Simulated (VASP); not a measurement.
# Si3Sb2Te (P-6m2) in VASP: single point with PBE

Aim: the single point of Si3Sb2Te with PBE.

Everything below comes from runs of VASP 6.6.1. Logs are shortened: lines on timing, memory, paths and dates and some standing lists are left out, and cuts for length are marked.

### Step 1. The cell of the first run

Symmetry: P-6m2, No. 187, hexagonal system. The conventional cell has a = 4.817 Å, b = 4.817 Å, c = 6.371 Å, α = 90.00°, β = 90.00°, γ = 120.00°. Within 3.7 Å of Si (site symmetry -6m2) lie 3 Si at 2.78 Å and 6 Sb at 3.14 Å and 2 Te at 3.19 Å. Si (site symmetry -6m2) has 3 Te at 2.78 Å and 2 Si at 3.19 Å and 6 Sb at 3.27 Å within 3.7 Å. Within 3.7 Å of Si (site symmetry -6m2) lie 5 Si at 2.78 to 3.19 Å and 6 Sb at 3.14 Å. Within 3.9 Å of Sb (site symmetry 3m) lie 2 Sb at 2.93 to 3.44 Å and 9 Si at 3.14 to 3.27 Å and 3 Te at 3.27 Å. Te (site symmetry -6m2) has 5 Si at 2.78 to 3.19 Å and 6 Sb at 3.27 Å within 3.7 Å.

The cell was generated, and may not be a known phase.

### Step 2. Single point, PBE

File INCAR:

```
SYSTEM = Si3Sb2Te
PREC     = Accurate       ! precision mode
ENCUT    = 500            ! plane-wave cutoff, eV
EDIFF    = 1E-6           ! SCF threshold, eV
ISMEAR   = 0              ! smearing method
SIGMA    = 0.2            ! smearing width, eV
LREAL    = .FALSE.        ! projectors in reciprocal space
LASPH    = .TRUE.         ! aspherical terms in the spheres
NELM     = 120            ! most SCF steps
ALGO     = Normal         ! electronic algorithm
ISIF     = 2              ! what is computed and relaxed
LWAVE    = .FALSE.        ! write WAVECAR
LCHARG   = .TRUE.         ! write CHGCAR
GGA      = PE             ! functional
LELF     = .TRUE.         ! ELF
LVHAR    = .TRUE.       
NBANDS   = 23             ! bands
GGA_COMPAT= .FALSE.
```

File KPOINTS:

```
regular mesh
0
G
  4 4 2
  0 0 0
```

File POSCAR:

```
Si3Sb2Te
1.0
    4.8169946640      0.0000000032      0.0000000000
   -2.4084973348      4.1716397473      0.0000000000
    0.0000000000      0.0000000000      6.3706202088
Si Sb Te
3 2 1
Direct
    0.6666666667      0.3333333333      0.5000000000
    0.0000000000      0.0000000000      0.0000000000
    0.0000000000      0.0000000000      0.5000000000
    0.3333333333      0.6666666667      0.2697429030
    0.3333333333      0.6666666667      0.7302570970
    0.6666666667      0.3333333333      0.0000000000
```

Potentials or basis: VASP PAW PBE potentials, release 64 (Si, Sb, Te).

Started as:

```sh
$ cat potpaw_PBE.64/Si/POTCAR potpaw_PBE.64/Sb/POTCAR potpaw_PBE.64/Te/POTCAR > POTCAR
$ mpirun -np 1 vasp_std > vasp.out
```

OUTCAR:

```text
SYSTEM = Si3Sb2Te
   PREC = Accurate
   ENCUT = 500
   EDIFF = 1E-6
   ISMEAR = 0
   LREAL = .FALSE.
   LASPH = .TRUE.
   NELM = 120
   ISIF = 2
   GGA = PE

 ion  position               nearest neighbor table
   1  0.667  0.333  0.500-   3 2.78   3 2.78   3 2.78   5 3.14   4 3.14   5 3.14   4 3.14   5 3.14
                             4 3.14   6 3.19   6 3.19
   2  0.000  0.000  0.000-   6 2.78   6 2.78   6 2.78   4 3.27   5 3.27   4 3.27   5 3.27   4 3.27
                             5 3.27
   3  0.000  0.000  0.500-   1 2.78   1 2.78   1 2.78   5 3.14   4 3.14   4 3.14   5 3.14   4 3.14
                             5 3.14
   4  0.333  0.667  0.270-   5 2.93   1 3.14   1 3.14   3 3.14   3 3.14   3 3.14   1 3.14   6 3.27
                             6 3.27   2 3.27   2 3.27   2 3.27   6 3.27   5 3.44
   5  0.333  0.667  0.730-   4 2.93   1 3.14   1 3.14   3 3.14   3 3.14   3 3.14   1 3.14   6 3.27
                             6 3.27   2 3.27   2 3.27   2 3.27   6 3.27   4 3.44
   6  0.667  0.333  0.000-   2 2.78   2 2.78   2 2.78   1 3.19   1 3.19   5 3.27   4 3.27   5 3.27
                             4 3.27   4 3.27   5 3.27

  LATTYP: Found a hexagonal cell.
 ALAT       =     4.8169946640
 C/A-ratio  =     1.3225300531

  Lattice vectors:

 A1 = (   4.8169946640,   0.0000000032,   0.0000000000)
 A2 = (  -2.4084973348,   4.1716397473,   0.0000000000)
 A3 = (   0.0000000000,   0.0000000000,   6.3706202088)

Analysis of symmetry for initial positions (statically):
=====================================================================
 Subroutine PRICEL returns:
 Original cell was already a primitive cell.

 Routine SETGRP: Setting up the symmetry group for a
 hexagonal supercell.

 Subroutine GETGRP returns: Found 12 space group operations
 (whereof 12 operations were pure point group operations)
 out of a pool of 24 trial point group operations.

The static configuration has the point symmetry D_3h.

Analysis of symmetry for dynamics (positions and initial velocities):
=====================================================================
 Subroutine PRICEL returns:
 Original cell was already a primitive cell.

 Routine SETGRP: Setting up the symmetry group for a
 hexagonal supercell.

 Subroutine GETGRP returns: Found 12 space group operations
 (whereof 12 operations were pure point group operations)
 out of a pool of 24 trial point group operations.

The dynamic configuration has the point symmetry D_3h.

[... 91 lines left out ...]
   EDIFFG = 0.1E-04   stopping-criterion for IOM
   NSW    =      0    number of steps for IOM
   IBRION =     -1    ionic relax: 0-MD 1-quasi-New 2-CG
   NFREE  =      0    steps in history (QN), initial steepest desc. (CG)
   ISIF   =      2    stress and relaxation
   ISYM   =      2    0-nonsym 1-usesym 2-fastsym
   POTIM  = 0.5000    time-step for ionic-motion
   TEBEG  =    0.0;   TEEND  =   0.0 temperature during run
   PSTRESS=    0.0 pullay stress
   NELECT =      28.0000    total number of electrons
   NUPDOWN=      -1.0000    fix difference up-down
   EMIN   =  10.00;   EMAX   =-10.00  energy-range for DOS
   EFERMI =   0.00;   METHOD = LEGACY
   ISMEAR =     0;   SIGMA  =   0.20  broadening in eV -4-tet -1-fermi 0-gaus
   EFERMI_NEDOS =   21; number of points for ismear=-14 and -15
   IALGO  =     38    algorithm
   IMIX   =      4    mixing-type and parameters
     AMIX     =   0.40;   BMIX     =  1.00
     AMIX_MAG =   1.60;   BMIX_MAG =  1.00
  volume/ion in A,a.u.               =      21.34       143.98
  Fermi-wavevector in a.u.,A,eV,Ry     =   0.986369  1.863967 13.237424  0.972923
  Thomas-Fermi vector in A             =   2.117744
   LORBIT       =      0    0 simple, 1 ext, 2 COOP (PROOUT), +10 PAW based schemes
   GGA     = PE    functional components
   LHFCALC =     F    Hartree Fock is set to
   AEXX    =    0.0000 exact exchange contribution
   IVDW    =     0    specifies the selected vdW correction
   LEPSILON=     F    determine dielectric tensor
   LRPA    =     F    only Hartree local field effects (RPA)
 non-spin polarized calculation
 Gauss-broadening in eV      SIGMA  =   0.20
  energy-cutoff  :      500.00
  volume of cell :      128.02
 maximum number of plane-waves:      3276
 NGX is ok and might be reduce to    36

 number of electron      28.0000000 magnetization

 Free energy of the ion-electron system (eV)
  ---------------------------------------------------
  ext. energy  EPLUGINS =         0.00000000
  ---------------------------------------------------
  free energy    TOTEN  =       -24.42286186 eV

  energy without entropy =      -24.35770499  energy(sigma->0) =      -24.39028343

 E-fermi :   8.6208     XC(G=0): -10.5106

 val. band max:        8.5402086345   @ k =   0.2500   0.0000   0.5000
 cond. band min:       9.0031342520   @ k =   0.2500   0.0000   0.5000
 fundamental gap:      0.4629256176
 Fermi energy:         8.6207764658

 k-point     1 :       0.0000    0.0000    0.0000
  band No.  band energies     occupation
      1      -5.1817      2.00000
      2      -2.1783      2.00000
      3      -0.4942      2.00000
      4       1.9592      2.00000
      5       3.1852      2.00000
      6       4.3300      2.00000
[... 197 lines left out ...]
     22      12.7840      0.00000
     23      13.3983      0.00000

------------------------ aborting loop because EDIFF is reached ----------------------------------------

  FORCE on cell =-STRESS in cart. coord.  units (eV):
  Direction    XX          YY          ZZ          XY          YZ          ZX
  --------------------------------------------------------------------------------------
  -------------------------------------------------------------------------------------
  Total       -0.1728919     -0.1728919      0.3484453      0.0000000      0.0000000     -0.0000000
  in kB       -2.1638173     -2.1638173      4.3609443      0.0000000      0.0000000     -0.0000000
  external PRESSURE =       0.0111032 kB  Pullay stress =       0.0000000 kB

 VOLUME and BASIS-vectors are now :
 -----------------------------------------------------------------------------
  energy-cutoff  :      500.00
  volume of cell :      128.02
      direct lattice vectors                 reciprocal lattice vectors
     4.816994664  0.000000003  0.000000000     0.207598320  0.119856946  0.000000000
    -2.408497335  4.171639747  0.000000000    -0.000000000  0.239713892  0.000000000
     0.000000000  0.000000000  6.370620209     0.000000000  0.000000000  0.156970588

 POSITION                                       TOTAL-FORCE (eV/Angst)
 -----------------------------------------------------------------------------------
      2.40850      1.39055      3.18531         0.000000     -0.000000      0.000000
      0.00000      0.00000      0.00000        -0.000000     -0.000000      0.000000
      0.00000      0.00000      3.18531        -0.000000      0.000000      0.000000
     -0.00000      2.78109      1.71843        -0.000000      0.000000     -0.054507
     -0.00000      2.78109      4.65219        -0.000000     -0.000000      0.054507
      2.40850      1.39055      0.00000        -0.000000      0.000000      0.000000
 -----------------------------------------------------------------------------------
    total drift:                               -0.000000      0.000000      0.000000

  FREE ENERGIE OF THE ION-ELECTRON SYSTEM (eV)
  ---------------------------------------------------
  free  energy   TOTEN  =       -24.4228618627 eV

  energy  without entropy=      -24.3577049940  energy(sigma->0) =      -24.39028343
```

Wall time 38 s (1 thread of Intel Xeon 8481C, shared host); peak memory 0.25 GiB.

What came out:

```yaml
Free_energy: -24.4229 eV
Pressure: 0.0 GPa
Largest_force: 0.055 eV/Å
Band_gap_on_the_k_mesh: zero (bands 14 and 15 overlap by 3.47 eV)
```

Forces in eV/Å, atoms in the order of the input:
```
Si   0.000  0.000  0.000
Si   0.000  0.000  0.000
Si   0.000  0.000  0.000
Sb   0.000  0.000 -0.055
Sb   0.000  0.000  0.055
Te   0.000  0.000  0.000
```

Levels at points of the mesh, in eV from the Fermi level:
```tsv
k point	band 11	band 12	band 13	band 14	band 15	band 16	band 17	band 18	band 19	band 20
(0.00, 0.00, 0.00)	-2.28	-1.82	-1.82	-1.71	-0.40	-0.16	-0.16	0.61	0.61	0.96
(0.50, 0.00, 0.00)	-2.17	-1.10	0.52	1.21	2.09	2.43	2.81	2.93	3.20	3.62
(0.00, 0.00, 0.50)	-2.77	-2.30	-2.30	-2.26	-2.26	-2.17	1.50	2.71	2.75	3.31
(0.50, 0.00, 0.50)	-1.98	-1.97	0.87	1.01	1.39	1.84	1.92	2.29	2.42	2.48
```

Caveat: the k points lie up to 0.49 Å⁻¹ apart, too coarse for converged energies and pressures of a metal; spin-orbit coupling is left out, which moves the levels of the heavy elements.

The gap in the log of VASP goes by the Fermi energy; the results here count the filled bands.